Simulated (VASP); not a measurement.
# LaLu2N3 (P-62m) in VASP: single point with PBE

Aim: the single point of LaLu2N3 with PBE.

Everything below comes from runs of VASP 6.6.1. Logs are shortened: lines on timing, memory, paths and dates and some standing lists are left out, and cuts for length are marked.

**1. The cell of the first run**

It takes space group P-62m (No. 189, hexagonal). Conventional cell: a = 3.857 Å, b = 3.857 Å, c = 10.404 Å, α = 90.00°, β = 90.00°, γ = 120.00°. La (site symmetry -62m) has 2 Lu at 3.73 Å and 6 La at 3.86 Å within 4.9 Å. Lu (site symmetry 3m) has 6 N at 2.21 to 2.65 Å and 1 Lu at 2.94 Å within 3.0 Å. N (site symmetry m2m) has 4 N at 1.99 Å and 4 Lu at 2.21 to 2.65 Å within 2.7 Å.

The cell was generated, and may not be a known phase.

**2. Single point, PBE**

INCAR

```
ALGO = Normal
EDIFF = 1E-6
ENCUT = 600
GGA = PE
GGA_COMPAT = False
ISIF = 2
ISMEAR = 0
LASPH = True
LCHARG = False
LMAXMIX = 6
LREAL = False
LWAVE = False
NBANDS = 47
NELM = 200
PREC = Accurate
SIGMA = 0.15
```

KPOINTS

```
k-points
0
Gamma
  3 3 2
```

POSCAR

```
LaLu2N3
1.0
    3.8573778359     -0.0000000025      0.0000000000
   -1.9286889158      3.3405871991      0.0000000000
    0.0000000000      0.0000000000     10.4043244913
La Lu N
1 2 3
Direct
    0.0000000000      0.0000000000      0.5000000000
    0.0000000000      0.0000000000      0.1411739379
    0.0000000000      0.0000000000      0.8588260621
    0.4274435002      0.0000000000      0.0000000000
    0.0000000000      0.4274435002      0.0000000000
    0.5725564998      0.5725564998      0.0000000000
```

Potentials or basis: VASP PAW PBE potentials, release 64 (La, Lu, N).

Started as:

```sh
$ cat potpaw_PBE.64/La/POTCAR potpaw_PBE.64/Lu/POTCAR potpaw_PBE.64/N/POTCAR > POTCAR
$ mpirun -np 1 vasp_std > vasp.out
```

OUTCAR:

```text
EDIFF = 1E-6
   ENCUT = 600
   GGA = PE
   ISIF = 2
   ISMEAR = 0
   LASPH = True
   LREAL = False
   NELM = 200
   PREC = Accurate

 ion  position               nearest neighbor table
   1  0.000  0.000  0.500-   2 3.73   3 3.73
   2  0.000  0.000  0.141-   6 2.21   5 2.21   4 2.21   6 2.65   5 2.65   4 2.65   3 2.94   1 3.73

   3  0.000  0.000  0.859-   6 2.21   5 2.21   4 2.21   6 2.65   5 2.65   4 2.65   2 2.94   1 3.73

   4  0.427  0.000  0.000-   2 2.21   3 2.21   2 2.65   3 2.65
   5  0.000  0.427  0.000-   2 2.21   3 2.21   2 2.65   3 2.65
   6  0.573  0.573  0.000-   2 2.21   3 2.21   2 2.65   3 2.65

  LATTYP: Found a hexagonal cell.
 ALAT       =     3.8573778359
 C/A-ratio  =     2.6972531429

  Lattice vectors:

 A1 = (   3.8573778359,  -0.0000000025,   0.0000000000)
 A2 = (  -1.9286889158,   3.3405871991,   0.0000000000)
 A3 = (   0.0000000000,   0.0000000000,  10.4043244913)

Analysis of symmetry for initial positions (statically):
=====================================================================
 Subroutine PRICEL returns:
 Original cell was already a primitive cell.

 Routine SETGRP: Setting up the symmetry group for a
 hexagonal supercell.

 Subroutine GETGRP returns: Found 12 space group operations
 (whereof 12 operations were pure point group operations)
 out of a pool of 24 trial point group operations.

The static configuration has the point symmetry D_3h.

Analysis of symmetry for dynamics (positions and initial velocities):
=====================================================================
 Subroutine PRICEL returns:
 Original cell was already a primitive cell.

 Routine SETGRP: Setting up the symmetry group for a
 hexagonal supercell.

 Subroutine GETGRP returns: Found 12 space group operations
 (whereof 12 operations were pure point group operations)
 out of a pool of 24 trial point group operations.

The dynamic configuration has the point symmetry D_3h.

 Subroutine INISYM returns: Found 12 space group operations
 (whereof 12 operations are pure point group operations),
 and found     1 'primitive' translations

----------------------------------------------------------------------------------------

                                     Primitive cell

  volume of cell :     134.0692

  direct lattice vectors                    reciprocal lattice vectors
     3.857377836 -0.000000003  0.000000000     0.259243466  0.149674285  0.000000000
    -1.928688916  3.340587199  0.000000000     0.000000000  0.299348570  0.000000000
     0.000000000  0.000000000 10.404324491     0.000000000  0.000000000  0.096113880

  length of vectors
     3.857377836  3.857377836 10.404324491     0.299348570  0.299348570  0.096113880

  position of ions in fractional coordinates (direct lattice)
     0.000000000  0.000000000  0.500000000
     0.000000000  0.000000000  0.141173938
     0.000000000  0.000000000  0.858826062
     0.427443500  0.000000000  0.000000000
     0.000000000  0.427443500  0.000000000
     0.572556500  0.572556500  0.000000000

  ion indices of the primitive-cell ions
   primitive index   ion index
                 1           1
                 2           2
                 3           3
                 4           4
                 5           5
                 6           6

----------------------------------------------------------------------------------------

 KPOINTS: k-points

Automatic generation of k-mesh.
 Grid dimensions read from file:
 generate k-points for:    3    3    2

 Generating k-lattice:

  Cartesian coordinates                     Fractional coordinates (reciprocal lattice)
     0.086414489  0.049891428  0.000000000     0.333333333  0.000000000  0.000000000
     0.000000000  0.099782857  0.000000000     0.000000000  0.333333333  0.000000000
     0.000000000  0.000000000  0.048056940     0.000000000  0.000000000  0.500000000

  Length of vectors
     0.099782857  0.099782857  0.048056940

  Shift w.r.t. Gamma in fractional coordinates (k-lattice)
     0.000000000  0.000000000  0.000000000

 Subroutine IBZKPT returns following result:
 ===========================================

 Found      6 irreducible k-points:

 Following reciprocal coordinates:
            Coordinates               Weight
  0.000000  0.000000  0.000000      1.000000
  0.333333 -0.000000  0.000000      6.000000
  0.333333  0.333333  0.000000      2.000000
  0.000000  0.000000  0.500000      1.000000
  0.333333 -0.000000  0.500000      6.000000
  0.333333  0.333333  0.500000      2.000000
   k-points           NKPTS =      6   k-points in BZ     NKDIM =      6   number of bands    NBANDS=     47
   number of dos      NEDOS =    301   number of ions     NIONS =      6
   total plane-waves  NPLWV =  86016
   dimension x,y,z NGX =    32 NGY =   32 NGZ =   84
   dimension x,y,z NGXF=    64 NGYF=   64 NGZF=  168
   ions per type =               1   2   3
   NGX,Y,Z   is equivalent  to a cutoff of  13.79, 13.79, 13.42 a.u.
   NGXF,Y,Z  is equivalent  to a cutoff of  27.58, 27.58, 26.84 a.u.
 SYSTEM =  unknown system
   PREC   = accura    normal or accurate (medium, high low for compatibility)
   ISTART =      0    job   : 0-new  1-cont  2-samecut
   ICHARG =      2    charge: 1-file 2-atom 10-const
   ISPIN  =      1    spin polarized calculation?
   LNONCOLLINEAR =      F non collinear calculations
   LSORBIT =      F    spin-orbit coupling
   LASPH  =      T    aspherical Exc in radial PAW
   ENCUT  =  600.0 eV  44.10 Ry    6.64 a.u.   7.70  7.70 20.78*2*pi/ulx,y,z
   NELM   =    200;   NELMIN=  2; NELMDL= -5     # of ELM steps
   EDIFF  = 0.1E-05   stopping-criterion for ELM
   LREAL  =      F    real-space projection
   EDIFFG = 0.1E-04   stopping-criterion for IOM
   NSW    =      0    number of steps for IOM
   IBRION =     -1    ionic relax: 0-MD 1-quasi-New 2-CG
   NFREE  =      0    steps in history (QN), initial steepest desc. (CG)
   ISIF   =      2    stress and relaxation
   ISYM   =      2    0-nonsym 1-usesym 2-fastsym
   POTIM  = 0.5000    time-step for ionic-motion
   TEBEG  =    0.0;   TEEND  =   0.0 temperature during run
   PSTRESS=    0.0 pullay stress
   NELECT =      76.0000    total number of electrons
   NUPDOWN=      -1.0000    fix difference up-down
   EMIN   =  10.00;   EMAX   =-10.00  energy-range for DOS
   EFERMI =   0.00;   METHOD = LEGACY
   ISMEAR =     0;   SIGMA  =   0.15  broadening in eV -4-tet -1-fermi 0-gaus
   EFERMI_NEDOS =   21; number of points for ismear=-14 and -15
   IALGO  =     38    algorithm
   IMIX   =      4    mixing-type and parameters
     AMIX     =   0.40;   BMIX     =  1.00
     AMIX_MAG =   1.60;   BMIX_MAG =  1.00
  volume/ion in A,a.u.               =      22.34       150.79
  Fermi-wavevector in a.u.,A,eV,Ry     =   1.354887  2.560365 24.976469  1.835719
  Thomas-Fermi vector in A             =   2.482021
   LORBIT       =      0    0 simple, 1 ext, 2 COOP (PROOUT), +10 PAW based schemes
   GGA     = PE    functional components
   LHFCALC =     F    Hartree Fock is set to
   AEXX    =    0.0000 exact exchange contribution
   IVDW    =     0    specifies the selected vdW correction
   LEPSILON=     F    determine dielectric tensor
   LRPA    =     F    only Hartree local field effects (RPA)
 non-spin polarized calculation
 Gauss-broadening in eV      SIGMA  =   0.15
  energy-cutoff  :      600.00
  volume of cell :      134.07
 maximum number of plane-waves:      4518
 NGX is ok and might be reduce to    32

 number of electron      76.0000019 magnetization

 Free energy of the ion-electron system (eV)
  ---------------------------------------------------
  ext. energy  EPLUGINS =         0.00000000
  ---------------------------------------------------
  free energy    TOTEN  =       -35.70075507 eV

  energy without entropy =      -35.62656746  energy(sigma->0) =      -35.66366127

 E-fermi :   3.5022     XC(G=0):  -9.6917

 val. band max:        3.4289482590   @ k =   0.3333  -0.0000   0.5000
 cond. band min:       3.5997410147   @ k =   0.3333   0.3333   0.0000
 fundamental gap:      0.1707927557
 Fermi energy:         3.5022032907

 k-point     1 :       0.0000    0.0000    0.0000
  band No.  band energies     occupation
      1     -52.1097      2.00000
      2     -52.0667      2.00000
      3     -29.7425      2.00000
      4     -23.4097      2.00000
      5     -22.8337      2.00000
      6     -22.8337      2.00000
[... 39 lines left out ...]
     46       5.1629      0.00000
     47       5.1629      0.00000

 k-point     2 :       0.3333   -0.0000    0.0000
  band No.  band energies     occupation
      1     -52.1062      2.00000
      2     -52.0635      2.00000
      3     -29.6769      2.00000
      4     -23.3479      2.00000
      5     -22.9892      2.00000
      6     -22.8700      2.00000
[... 39 lines left out ...]
     46       5.0532      0.00000
     47       5.1310      0.00000

 k-point     3 :       0.3333    0.3333    0.0000
  band No.  band energies     occupation
      1     -52.1045      2.00000
      2     -52.0619      2.00000
      3     -29.6437      2.00000
      4     -23.3113      2.00000
      5     -22.9798      2.00000
      6     -22.9798      2.00000
[... 39 lines left out ...]
     46       5.1363      0.00000
     47       5.1410      0.00000

 k-point     4 :       0.0000    0.0000    0.5000
  band No.  band energies     occupation
      1     -52.1096      2.00000
      2     -52.0667      2.00000
      3     -29.7425      2.00000
      4     -23.4102      2.00000
      5     -22.8337      2.00000
      6     -22.8337      2.00000
[... 39 lines left out ...]
     46       5.1676      0.00000
     47       5.1676      0.00000

 k-point     5 :       0.3333   -0.0000    0.5000
  band No.  band energies     occupation
      1     -52.1062      2.00000
      2     -52.0635      2.00000
      3     -29.6769      2.00000
      4     -23.3484      2.00000
      5     -22.9892      2.00000
      6     -22.8700      2.00000
[... 39 lines left out ...]
     46       5.0542      0.00000
     47       5.3235      0.00000

 k-point     6 :       0.3333    0.3333    0.5000
  band No.  band energies     occupation
      1     -52.1045      2.00000
      2     -52.0619      2.00000
      3     -29.6437      2.00000
      4     -23.3118      2.00000
      5     -22.9798      2.00000
      6     -22.9798      2.00000
[... 39 lines left out ...]
     46       5.1032      0.00000
     47       5.1405      0.00000

------------------------ aborting loop because EDIFF is reached ----------------------------------------

  FORCE on cell =-STRESS in cart. coord.  units (eV):
  Direction    XX          YY          ZZ          XY          YZ          ZX
  --------------------------------------------------------------------------------------
  -------------------------------------------------------------------------------------
  Total        0.2426288      0.2426288      0.4896455     -0.0000000      0.0000000      0.0000000
  in kB        2.8995057      2.8995057      5.8514500     -0.0000000      0.0000000      0.0000000
  external PRESSURE =       3.8834872 kB  Pullay stress =       0.0000000 kB

 VOLUME and BASIS-vectors are now :
 -----------------------------------------------------------------------------
  energy-cutoff  :      600.00
  volume of cell :      134.07
      direct lattice vectors                 reciprocal lattice vectors
     3.857377836 -0.000000003  0.000000000     0.259243466  0.149674285  0.000000000
    -1.928688916  3.340587199  0.000000000     0.000000000  0.299348570  0.000000000
     0.000000000  0.000000000 10.404324491     0.000000000  0.000000000  0.096113880

 POSITION                                       TOTAL-FORCE (eV/Angst)
 -----------------------------------------------------------------------------------
      0.00000      0.00000      5.20216         0.000000     -0.000000      0.000000
      0.00000      0.00000      1.46882        -0.000000     -0.000000      0.129722
      0.00000      0.00000      8.93551         0.000000     -0.000000     -0.129722
      1.64881     -0.00000      0.00000         0.067152     -0.000000     -0.000000
     -0.82441      1.42791      0.00000        -0.033576      0.058155     -0.000000
      1.10428      1.91267      0.00000        -0.033576     -0.058155      0.000000
 -----------------------------------------------------------------------------------
    total drift:                                0.000000      0.000001     -0.000000

  FREE ENERGIE OF THE ION-ELECTRON SYSTEM (eV)
  ---------------------------------------------------
  free  energy   TOTEN  =       -35.7007550732 eV

  energy  without entropy=      -35.6265674610  energy(sigma->0) =      -35.66366127
```

It took 91 s on 1 thread of Intel Xeon 8481C, shared host; peak memory 0.3 GiB.

Results:

| Property | Result |
| --- | --- |
| Free energy | -35.7008 eV |
| Pressure | 0.4 GPa |
| Largest force | 0.130 eV/Å |
| Band gap on the k mesh | zero (bands 38 and 39 overlap by 1.17 eV) |

Forces in eV/Å, atoms in the order of the input:
```
La   0.000  0.000  0.000
Lu   0.000  0.000  0.130
Lu   0.000  0.000 -0.130
N    0.067  0.000  0.000
N   -0.034  0.058  0.000
N   -0.034 -0.058  0.000
```

Levels at points of the mesh, in eV from the Fermi level:
| k point | band 36 | band 37 | band 38 | band 39 | band 40 | band 41 | band 42 | band 43 |
| --- | --- | --- | --- | --- | --- | --- | --- | --- |
| (0.00, 0.00, 0.00) | -1.48 | -1.07 | -0.70 | -0.45 | 1.08 | 1.26 | 1.44 | 1.44 |
| (0.00, 0.00, 0.50) | -1.48 | -1.48 | -0.77 | -0.56 | 1.08 | 1.26 | 1.44 | 1.44 |

Caveat: the k points lie up to 0.63 Å⁻¹ apart, too coarse for converged energies and pressures of a metal; spin-orbit coupling is left out, which moves the levels of the heavy elements.

The gap in the log of VASP goes by the Fermi energy; the results here count the filled bands.